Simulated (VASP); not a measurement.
# NiO (Fm-3m) in VASP: a series of runs

The runs below take NiO through single point, with r2SCAN.

All numbers are computed with VASP 6.6.1; they aren't measurements. Logs are shortened: lines on timing, memory, paths and dates and some standing lists are left out, and cuts for length are marked.

**1. The cell of the first run**

It takes space group Fm-3m (No. 225, cubic). The conventional cell has a = 4.210 Å, b = 4.210 Å, c = 4.210 Å, α = 90.00°, β = 90.00°, γ = 90.00°. Within 2.8 Å of Ni (site symmetry m-3m) lie 6 O at 2.10 Å. Within 2.8 Å of O (site symmetry m-3m) lie 6 Ni at 2.10 Å.

**2. Single point, r2SCAN, collinear spin, ferromagnetic start**

POSCAR

```
NiO
1.0
    0.0000000000      2.1050000000      2.1050000000
    2.1050000000      0.0000000000      2.1050000000
    2.1050000000      2.1050000000      0.0000000000
Ni O
1 1
Direct
    0.0000000000      0.0000000000      0.0000000000
    0.5000000000      0.5000000000      0.5000000000
```

INCAR.step1

```
SYSTEM = NiO
PREC = Accurate
ENCUT = 660
ISMEAR = -1
SIGMA = 0.1
LREAL = .False.
LASPH = .True.
NELM = 200
ISPIN = 2
MAGMOM = 2 0
LMAXMIX = 4
NBANDS = 19
GGA = PE
ALGO = Normal
EDIFF = 1E-5
LWAVE = .True.
LCHARG = .False.
GGA_COMPAT = .False.
```

INCAR.step2

```
SYSTEM = NiO
PREC = Accurate
ENCUT = 660
EDIFF = 1E-6
ISMEAR = -1
SIGMA = 0.1
LREAL = .False.
LASPH = .True.
NELM = 200
ALGO = Normal
ISIF = 2
LWAVE = .False.
LCHARG = .True.
ISPIN = 2
MAGMOM = 2 0
LORBIT = 11
LMAXMIX = 4
METAGGA = R2SCAN
LMIXTAU = .True.
LELF = .True.
LVHAR = .True.
NBANDS = 19
ISTART = 1
GGA_COMPAT = .False.
```

KPOINTS

```
regular mesh
0
Gamma
  2 2 2
  0 0 0
```

Potentials or basis: VASP PAW PBE potentials, release 64 (Ni, O).

Started as:

```sh
cat potpaw_PBE.64/Ni/POTCAR potpaw_PBE.64/O/POTCAR > POTCAR
cp INCAR.step1 INCAR
mpirun -np 1 vasp_std > vasp.out
cp INCAR.step2 INCAR
mpirun -np 1 vasp_std > vasp.out
```

OUTCAR:

```text
SYSTEM = NiO
   PREC = Accurate
   ENCUT = 660
   EDIFF = 1E-6
   ISMEAR = -1
   LREAL = .False.
   LASPH = .True.
   NELM = 200
   ISIF = 2
   ISPIN = 2
   LORBIT = 11
   METAGGA = R2SCAN
   ISTART = 1

 ion  position               nearest neighbor table
   1  0.000  0.000  0.000-   2 2.10   2 2.10   2 2.10   2 2.10   2 2.10   2 2.10
   2  0.500  0.500  0.500-   1 2.10   1 2.10   1 2.10   1 2.10   1 2.10   1 2.10

  LATTYP: Found a face centered cubic cell.
 ALAT       =     4.2100000000

  Lattice vectors:

 A1 = (   0.0000000000,   2.1050000000,   2.1050000000)
 A2 = (   2.1050000000,   0.0000000000,   2.1050000000)
 A3 = (   2.1050000000,   2.1050000000,   0.0000000000)

Analysis of symmetry for initial positions (statically):
=====================================================================
 Subroutine PRICEL returns:
 Original cell was already a primitive cell.

 Routine SETGRP: Setting up the symmetry group for a
 face centered cubic supercell.

 Subroutine GETGRP returns: Found 48 space group operations
 (whereof 48 operations were pure point group operations)
 out of a pool of 48 trial point group operations.

The static configuration has the point symmetry O_h .

Analysis of symmetry for dynamics (positions and initial velocities):
=====================================================================
 Subroutine PRICEL returns:
 Original cell was already a primitive cell.

 Routine SETGRP: Setting up the symmetry group for a
 face centered cubic supercell.

 Subroutine GETGRP returns: Found 48 space group operations
 (whereof 48 operations were pure point group operations)
 out of a pool of 48 trial point group operations.

The dynamic configuration has the point symmetry O_h .

Analysis of structural, dynamic, and magnetic symmetry:
=====================================================================
 Subroutine PRICEL returns:
 Original cell was already a primitive cell.

 Routine SETGRP: Setting up the symmetry group for a
 face centered cubic supercell.

 Subroutine GETGRP returns: Found 48 space group operations
 (whereof 48 operations were pure point group operations)
 out of a pool of 48 trial point group operations.

The overall configuration has the point symmetry O_h .

 Subroutine INISYM returns: Found 48 space group operations
 (whereof 48 operations are pure point group operations),
 and found     1 'primitive' translations

[... 96 lines left out ...]
   LORBIT       =     11    0 simple, 1 ext, 2 COOP (PROOUT), +10 PAW based schemes
   METAGGA = R2SCAN    functional components
   LHFCALC =     F    Hartree Fock is set to
   AEXX    =    0.0000 exact exchange contribution
   IVDW    =     0    specifies the selected vdW correction
   LEPSILON=     F    determine dielectric tensor
   LRPA    =     F    only Hartree local field effects (RPA)
 spin polarized calculation
  energy-cutoff  :      660.00
  volume of cell :       18.65
 maximum number of plane-waves:       725
 NGX is ok and might be reduce to    28

 number of electron      15.9999998 magnetization       0.0000000

 number of electron      15.9999998 magnetization      -0.0000000

 Free energy of the ion-electron system (eV)
  ---------------------------------------------------
  ext. energy  EPLUGINS =         0.00000000
  ---------------------------------------------------
  free energy    TOTEN  =       -19.58580203 eV

  energy without entropy =      -19.58546649  energy(sigma->0) =      -19.58563426

 E-fermi :   8.0397     XC(G=0): -13.2046

 val. band max:        7.1951624591   @ k =   0.5000   0.5000   0.0000
 cond. band min:       8.9786062643   @ k =   0.5000   0.0000   0.0000
 fundamental gap:      1.7834438052
 Fermi energy:         8.0396927438

 spin component 1

 k-point     1 :       0.0000    0.0000    0.0000
  band No.  band energies     occupation
      1     -14.0166      1.00000
      2       4.1196      1.00000
      3       4.1196      1.00000
      4       4.1196      1.00000
      5       5.6404      1.00000
      6       5.6404      1.00000
[... 42 lines left out ...]
      5       4.7350      1.00000
      6       6.6693      1.00000
[... 11 lines left out ...]
     18      40.6145      0.00000
     19      40.9076      0.00000
 Fermi energy:         8.0396927438

 spin component 2

 k-point     1 :       0.0000    0.0000    0.0000
  band No.  band energies     occupation
      1     -14.0166      1.00000
      2       4.1196      1.00000
      3       4.1196      1.00000
      4       4.1196      1.00000
      5       5.6404      1.00000
      6       5.6404      1.00000
[... 43 lines left out ...]
      6       6.6693      1.00000
[... 11 lines left out ...]
     18      40.6145      0.00000
     19      40.9076      0.00000

------------------------ aborting loop because EDIFF is reached ----------------------------------------

  FORCE on cell =-STRESS in cart. coord.  units (eV):
  Direction    XX          YY          ZZ          XY          YZ          ZX
  --------------------------------------------------------------------------------------
  -------------------------------------------------------------------------------------
  Total       -2.4415048     -2.4415048     -2.4415048     -0.0000000      0.0000000      0.0000000
  in kB     -209.6919999   -209.6919999   -209.6919999     -0.0000000      0.0000000      0.0000000
  external PRESSURE =    -209.6919999 kB  Pullay stress =       0.0000000 kB

 VOLUME and BASIS-vectors are now :
 -----------------------------------------------------------------------------
  energy-cutoff  :      660.00
  volume of cell :       18.65
      direct lattice vectors                 reciprocal lattice vectors
     0.000000000  2.105000000  2.105000000    -0.237529691  0.237529691  0.237529691
     2.105000000  0.000000000  2.105000000     0.237529691 -0.237529691  0.237529691
     2.105000000  2.105000000  0.000000000     0.237529691  0.237529691 -0.237529691

 POSITION                                       TOTAL-FORCE (eV/Angst)
 -----------------------------------------------------------------------------------
      0.00000      0.00000      0.00000         0.000000     -0.000000      0.000000
      2.10500      2.10500      2.10500        -0.000000      0.000000     -0.000000
 -----------------------------------------------------------------------------------
    total drift:                                0.000000      0.000000      0.000000

  FREE ENERGIE OF THE ION-ELECTRON SYSTEM (eV)
  ---------------------------------------------------
  free  energy   TOTEN  =       -19.5858020327 eV

  energy  without entropy=      -19.5854664949  energy(sigma->0) =      -19.58563426

 total charge

# of ion       s       p       d       tot
------------------------------------------
    1        0.250   0.367   8.431   9.048
    2        1.556   3.405   0.000   4.961
--------------------------------------------------
tot          1.806   3.772   8.431  14.009

 magnetization (x)

# of ion       s       p       d       tot
------------------------------------------
    1        0.000   0.000  -0.000  -0.000
    2        0.000   0.000   0.000   0.000
--------------------------------------------------
tot          0.000   0.000  -0.000   0.000
```

OUTCAR.step1:

```text
SYSTEM = NiO
   PREC = Accurate
   ENCUT = 660
   ISMEAR = -1
   LREAL = .False.
   LASPH = .True.
[... 351 lines left out ...]
      0.00000      0.00000      0.00000        -0.000000     -0.000000     -0.000000
      2.10500      2.10500      2.10500         0.000000      0.000000      0.000000
 -----------------------------------------------------------------------------------
    total drift:                                0.000000      0.000000      0.000000

  FREE ENERGIE OF THE ION-ELECTRON SYSTEM (eV)
  ---------------------------------------------------
  free  energy   TOTEN  =       -11.6867504149 eV

  energy  without entropy=      -11.6861920108  energy(sigma->0) =      -11.68647121
```

OSZICAR.step1:

```text
N       E                     dE             d eps       ncg     rms          rms(c)
DAV:   1     0.871837860410E+02    0.87184E+02   -0.91278E+03   252   0.129E+03
DAV:   2    -0.809831546269E+01   -0.95282E+02   -0.80767E+02   234   0.249E+02
DAV:   3    -0.136569961153E+02   -0.55587E+01   -0.53797E+01   260   0.601E+01
DAV:   4    -0.137016319891E+02   -0.44636E-01   -0.44598E-01   242   0.531E+00
DAV:   5    -0.137023035835E+02   -0.67159E-03   -0.67157E-03   248   0.615E-01    0.162E+01
DAV:   6    -0.142448652539E+02   -0.54256E+00   -0.20684E+01   266   0.609E+01    0.248E+01
DAV:   7    -0.114494131448E+02    0.27955E+01   -0.12347E+01   250   0.369E+01    0.799E+00
DAV:   8    -0.116823489808E+02   -0.23294E+00   -0.34472E-01   236   0.580E+00    0.293E+00
DAV:   9    -0.116813409197E+02    0.10081E-02   -0.30744E-02   266   0.171E+00    0.135E+00
DAV:  10    -0.116866295527E+02   -0.52886E-02   -0.68791E-03   258   0.800E-01    0.536E-01
DAV:  11    -0.116866624306E+02   -0.32878E-04   -0.62775E-04   239   0.206E-01    0.101E-01
DAV:  12    -0.116866841264E+02   -0.21696E-04   -0.84025E-05   250   0.912E-02    0.896E-02
DAV:  13    -0.116867508666E+02   -0.66740E-04   -0.31554E-05   234   0.579E-02    0.198E-02
DAV:  14    -0.116867504149E+02    0.45173E-06   -0.79744E-06   147   0.255E-02
   1 F= -.11686750E+02 E0= -.11686471E+02  d E =-.558404E-03  mag=    -0.0005
```

Run time: 50 s. Hardware: 1 thread of Intel Xeon 8481C, shared host; peak memory 0.18 GiB.

Results:

| Quantity | Value |
| --- | --- |
| Free energy | -19.5858 eV |
| Pressure | -21.0 GPa |
| Band gap on the k mesh | zero (filled and empty bands overlap) |
| Net moment | 0.00 μB per cell |
| Valence electrons inside the program's atomic spheres | Ni 9.05; O 4.96 |

Caveat: the k points lie up to 1.29 Å⁻¹ apart, too coarse for converged energies and pressures of a metal; the moments typed at the start vanished in this run; the PAW data sets were made with another functional, which shifts forces and pressure a little; semilocal functionals often make such compounds metallic where correlation or magnetic order opens a gap, which also shifts bond lengths. With open d or f shells a metallic result of r2SCAN can be an artefact of self-interaction; +U or a hybrid may open a gap.

**3. Single point, r2SCAN**

POSCAR is that of step 2.

INCAR.step1

```
  PREC = Accurate
  ENCUT = 660
  ISMEAR = -1
  SIGMA = 0.1
  LREAL = F
  LASPH = T
  NELM = 120
  NBANDS = 15
  GGA = PE
  ALGO = Normal
  EDIFF = 1E-5
  LWAVE = T
  LCHARG = F
  GGA_COMPAT = F
```

INCAR.step2

```
  PREC = Accurate
  ENCUT = 660
  EDIFF = 1E-6
  ISMEAR = -1
  SIGMA = 0.1
  LREAL = F
  LASPH = T
  NELM = 120
  ALGO = Normal
  ISIF = 2
  LWAVE = F
  LCHARG = F
  METAGGA = R2SCAN
  LMIXTAU = T
  NBANDS = 15
  ISTART = 1
  GGA_COMPAT = F
```

KPOINTS

```
regular mesh
0
Gamma
  2 2 2
```

Potentials or basis: VASP PAW PBE potentials, release 64 (Ni, O).

Started as:

```sh
cat potpaw_PBE.64/Ni/POTCAR potpaw_PBE.64/O/POTCAR > POTCAR
cp INCAR.step1 INCAR
mpirun -np 1 vasp_std > vasp.out
cp INCAR.step2 INCAR
mpirun -np 1 vasp_std > vasp.out
```

Wall time 15 s (1 thread of Intel Xeon 8481C, shared host); peak memory 0.16 GiB.

It converged, with:

```
Free energy            : -19.5858 eV
Pressure               : -21.0 GPa
Band gap on the k mesh : zero (bands 8 and 9 overlap by 2.65 eV)
```

Levels at points of the mesh, in eV from the Fermi level:
```
           k point  band 6  band 7  band 8  band 9  band 10  band 11  band 12  band 13
(0.00, 0.00, 0.00)   -2.40   -2.40   -1.71   -1.71     1.35    17.84    18.97    18.97
(0.50, 0.00, 0.00)   -1.60   -1.27    0.94    0.94     5.54     9.97    14.17    14.17
(0.50, 0.50, 0.00)   -1.37   -1.37   -1.32   -0.84     6.26    10.56    12.26    16.84
```

Caveat: the k points lie up to 1.29 Å⁻¹ apart, too coarse for converged energies and pressures of a metal; the PAW data sets were made with another functional, which shifts forces and pressure a little; the run has no spin polarisation; semilocal functionals often make such compounds metallic where correlation or magnetic order opens a gap, which also shifts bond lengths. With open d or f shells a metallic result of r2SCAN can be an artefact of self-interaction; +U or a hybrid may open a gap.

(Continued in part 2 of 2.)

The gap in the log of VASP goes by the Fermi energy; the results here count the filled bands.